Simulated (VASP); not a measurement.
# CeO2 (fluorite type) (Fm-3m) in VASP: a series of runs, part 2 of 3

VASP 6.6.1. The steps go on from the part before.

### Step 3. Single point, r2SCAN

POSCAR

```
CeO2
1.0
    0.0000000000      2.7139359029      2.7139359029
    2.7139359029      0.0000000000      2.7139359029
    2.7139359029      2.7139359029      0.0000000000
Ce O
1 2
Direct
    0.0000000000      0.0000000000      0.0000000000
    0.2500000000      0.2500000000      0.2500000000
    0.7500000000      0.7500000000      0.7500000000
```

INCAR.step1

```
SYSTEM = CeO2
PREC     = Accurate       ! precision mode
ENCUT    = 520            ! plane-wave cutoff, eV
ISMEAR   = -1             ! smearing method
SIGMA    = 0.1            ! smearing width, eV
LREAL    = .FALSE.        ! projectors in reciprocal space
LASPH    = .TRUE.         ! aspherical terms in the spheres
NELM     = 80             ! most SCF steps
NBANDS   = 19             ! bands
GGA      = PE             ! functional
ALGO     = Normal         ! electronic algorithm
EDIFF    = 1E-4           ! SCF threshold, eV
LWAVE    = .TRUE.         ! write WAVECAR
LCHARG   = .FALSE.        ! write CHGCAR
```

INCAR.step2

```
SYSTEM = CeO2
PREC     = Accurate       ! precision mode
ENCUT    = 520            ! plane-wave cutoff, eV
EDIFF    = 1E-6           ! SCF threshold, eV
ISMEAR   = -1             ! smearing method
SIGMA    = 0.1            ! smearing width, eV
LREAL    = .FALSE.        ! projectors in reciprocal space
LASPH    = .TRUE.         ! aspherical terms in the spheres
NELM     = 80             ! most SCF steps
ALGO     = Normal         ! electronic algorithm
ISIF     = 2              ! what is computed and relaxed
LWAVE    = .FALSE.        ! write WAVECAR
LCHARG   = .FALSE.        ! write CHGCAR
METAGGA  = R2SCAN         ! meta-GGA
LMIXTAU  = .TRUE.       
NBANDS   = 19             ! bands
ISTART   = 1
```

KPOINTS

```
regular mesh
0
G
  11 11 11
  0 0 0
```

Potentials or basis: VASP PAW PBE potentials, release 64 (Ce, O).

Launch:

```console
cat potpaw_PBE.64/Ce/POTCAR potpaw_PBE.64/O/POTCAR > POTCAR
cp INCAR.step1 INCAR
mpirun -np 1 vasp_std > vasp.out
cp INCAR.step2 INCAR
mpirun -np 1 vasp_std > vasp.out
```

OUTCAR:

```text
SYSTEM = CeO2
   PREC = Accurate
   ENCUT = 520
   EDIFF = 1E-6
   ISMEAR = -1
   LREAL = .FALSE.
   LASPH = .TRUE.
   NELM = 80
   ISIF = 2
   METAGGA = R2SCAN
   ISTART = 1

 ion  position               nearest neighbor table
   1  0.000  0.000  0.000-   2 2.35   3 2.35   3 2.35   3 2.35   3 2.35   2 2.35   2 2.35   2 2.35

   2  0.250  0.250  0.250-   1 2.35   1 2.35   1 2.35   1 2.35
   3  0.750  0.750  0.750-   1 2.35   1 2.35   1 2.35   1 2.35

  LATTYP: Found a face centered cubic cell.
 ALAT       =     5.4278718058

  Lattice vectors:

 A1 = (   0.0000000000,   2.7139359029,   2.7139359029)
 A2 = (   2.7139359029,   0.0000000000,   2.7139359029)
 A3 = (   2.7139359029,   2.7139359029,   0.0000000000)

Analysis of symmetry for initial positions (statically):
=====================================================================
 Subroutine PRICEL returns:
 Original cell was already a primitive cell.

 Routine SETGRP: Setting up the symmetry group for a
 face centered cubic supercell.

 Subroutine GETGRP returns: Found 48 space group operations
 (whereof 48 operations were pure point group operations)
 out of a pool of 48 trial point group operations.

The static configuration has the point symmetry O_h .

Analysis of symmetry for dynamics (positions and initial velocities):
=====================================================================
 Subroutine PRICEL returns:
 Original cell was already a primitive cell.

 Routine SETGRP: Setting up the symmetry group for a
 face centered cubic supercell.

 Subroutine GETGRP returns: Found 48 space group operations
 (whereof 48 operations were pure point group operations)
 out of a pool of 48 trial point group operations.

The dynamic configuration has the point symmetry O_h .

[... 107 lines left out ...]
   ISYM   =      2    0-nonsym 1-usesym 2-fastsym
   POTIM  = 0.5000    time-step for ionic-motion
   TEBEG  =    0.0;   TEEND  =   0.0 temperature during run
   PSTRESS=    0.0 pullay stress
   NELECT =      24.0000    total number of electrons
   NUPDOWN=      -1.0000    fix difference up-down
   EMIN   =  10.00;   EMAX   =-10.00  energy-range for DOS
   EFERMI =   0.00;   METHOD = LEGACY
   ISMEAR =    -1;   SIGMA  =   0.10  broadening in eV -4-tet -1-fermi 0-gaus
   EFERMI_NEDOS =   21; number of points for ismear=-14 and -15
   IALGO  =     38    algorithm
   IMIX   =      4    mixing-type and parameters
     AMIX     =   0.40;   BMIX     =  1.00
     AMIX_MAG =   1.60;   BMIX_MAG =  1.00
  volume/ion in A,a.u.               =      13.33        89.93
  Fermi-wavevector in a.u.,A,eV,Ry     =   1.381027  2.609764 25.949534  1.907237
  Thomas-Fermi vector in A             =   2.505850
   LORBIT       =      0    0 simple, 1 ext, 2 COOP (PROOUT), +10 PAW based schemes
   METAGGA = R2SCAN    functional components
   LHFCALC =     F    Hartree Fock is set to
   AEXX    =    0.0000 exact exchange contribution
   IVDW    =     0    specifies the selected vdW correction
   LEPSILON=     F    determine dielectric tensor
   LRPA    =     F    only Hartree local field effects (RPA)
 non-spin polarized calculation
  energy-cutoff  :      520.00
  volume of cell :       39.98
 maximum number of plane-waves:      1086
 NGX is ok and might be reduce to    30

 number of electron      23.9999991 magnetization

 Free energy of the ion-electron system (eV)
  ---------------------------------------------------
  ext. energy  EPLUGINS =         0.00000000
  ---------------------------------------------------
  free energy    TOTEN  =       -54.03149528 eV

  energy without entropy =      -54.03147255  energy(sigma->0) =      -54.03148392

 E-fermi :   6.0029     XC(G=0): -12.0040

 val. band max:        4.9908107507   @ k =  -0.2727   0.2727   0.0000
 cond. band min:       7.1765115247   @ k =  -0.4545   0.0909   0.0000
 fundamental gap:      2.1857007740
 Fermi energy:         6.0029405358

 k-point     1 :       0.0000    0.0000    0.0000
  band No.  band energies     occupation
      1     -28.5820      2.00000
      2     -12.2958      2.00000
      3     -11.4001      2.00000
      4     -10.2179      2.00000
      5     -10.2179      2.00000
      6     -10.2179      2.00000
[... 505 lines left out ...]
      6      -8.8569      2.00000
[... 11 lines left out ...]
     18       7.8198      0.00000
     19       7.9338      0.00000

 [... further k-points ...]
[... 5 lines left out ...]
  --------------------------------------------------------------------------------------
  -------------------------------------------------------------------------------------
  Total        0.1939260      0.1939260      0.1939260      0.0000000      0.0000000     -0.0000000
  in kB        7.7717324      7.7717324      7.7717324      0.0000000      0.0000000     -0.0000000
  external PRESSURE =       7.7717324 kB  Pullay stress =       0.0000000 kB

 VOLUME and BASIS-vectors are now :
 -----------------------------------------------------------------------------
  energy-cutoff  :      520.00
  volume of cell :       39.98
      direct lattice vectors                 reciprocal lattice vectors
     0.000000000  2.713935903  2.713935903    -0.184234270  0.184234270  0.184234270
     2.713935903  0.000000000  2.713935903     0.184234270 -0.184234270  0.184234270
     2.713935903  2.713935903  0.000000000     0.184234270  0.184234270 -0.184234270

 POSITION                                       TOTAL-FORCE (eV/Angst)
 -----------------------------------------------------------------------------------
      0.00000      0.00000      0.00000         0.000000      0.000000      0.000000
      1.35697      1.35697      1.35697        -0.000000     -0.000000     -0.000000
      4.07090      4.07090      4.07090         0.000000      0.000000      0.000000
 -----------------------------------------------------------------------------------
    total drift:                                0.000000     -0.000000      0.000000

  FREE ENERGIE OF THE ION-ELECTRON SYSTEM (eV)
  ---------------------------------------------------
  free  energy   TOTEN  =       -54.0314952799 eV

  energy  without entropy=      -54.0314725532  energy(sigma->0) =      -54.03148392
```

OSZICAR.step1:

```text
N       E                     dE             d eps       ncg     rms          rms(c)
DAV:   1     0.228858928850E+03    0.22886E+03   -0.11296E+04  2176   0.166E+03
DAV:   2     0.933485891821E+01   -0.21952E+03   -0.18946E+03  2624   0.289E+02
DAV:   3    -0.304159665608E+02   -0.39751E+02   -0.37159E+02  2548   0.143E+02
DAV:   4    -0.317215659157E+02   -0.13056E+01   -0.13041E+01  2880   0.260E+01
DAV:   5    -0.318072742964E+02   -0.85708E-01   -0.85688E-01  3586   0.531E+00    0.293E+01
DAV:   6    -0.298802849613E+02    0.19270E+01   -0.61014E+01  2820   0.502E+01    0.284E+01
DAV:   7    -0.284116273617E+02    0.14687E+01   -0.45307E+01  3288   0.102E+02    0.195E+01
DAV:   8    -0.275648281321E+02    0.84680E+00   -0.29333E+00  2711   0.128E+01    0.138E+01
DAV:   9    -0.262682851213E+02    0.12965E+01   -0.42293E+00  2990   0.199E+01    0.330E+00
DAV:  10    -0.262513122460E+02    0.16973E-01   -0.33120E-01  3032   0.418E+00    0.113E+00
DAV:  11    -0.262282677928E+02    0.23044E-01   -0.91366E-02  2544   0.428E+00    0.265E+00
DAV:  12    -0.262273249494E+02    0.94284E-03   -0.25670E-02  3208   0.227E+00    0.101E+00
DAV:  13    -0.262198350841E+02    0.74899E-02   -0.68951E-02  2791   0.230E+00    0.308E-01
DAV:  14    -0.262244391366E+02   -0.46041E-02   -0.84660E-03  3408   0.116E+00    0.108E+00
DAV:  15    -0.262208279827E+02    0.36112E-02   -0.34247E-03  2456   0.885E-01    0.496E-01
DAV:  16    -0.262198624917E+02    0.96549E-03   -0.19138E-03  2503   0.607E-01    0.143E-01
DAV:  17    -0.262198678872E+02   -0.53955E-05   -0.31417E-04  2911   0.103E-01
   1 F= -.26219868E+02 E0= -.26219824E+02  d E =-.877703E-04
```

Wall time 2 min (1 thread of Intel Xeon 6975P-C (Granite Rapids), shared host); peak memory 0.21 GiB.

Results:

| Quantity | Value |
| --- | --- |
| Free energy | -54.0315 eV |
| Pressure | 0.8 GPa |
| Band gap on the k mesh | 2.19 eV (least direct gap 2.27 eV) |

Levels at points of the mesh, in eV from the valence-band top:
| k point | band 9 | band 10 | band 11 | band 12 | band 13 | band 14 | band 15 | band 16 |
| --- | --- | --- | --- | --- | --- | --- | --- | --- |
| (0.00, 0.00, 0.00) | -3.91 | -0.61 | -0.61 | -0.61 | 2.59 | 2.59 | 2.59 | 2.74 |

Caveat: the PAW data sets were made with another functional, which shifts forces and pressure a little; spin-orbit coupling is left out, which moves the levels of the heavy elements; an odd mesh through Γ misses points on the zone boundary, where band edges can lie.

(Part 2 of 3 ends here.)
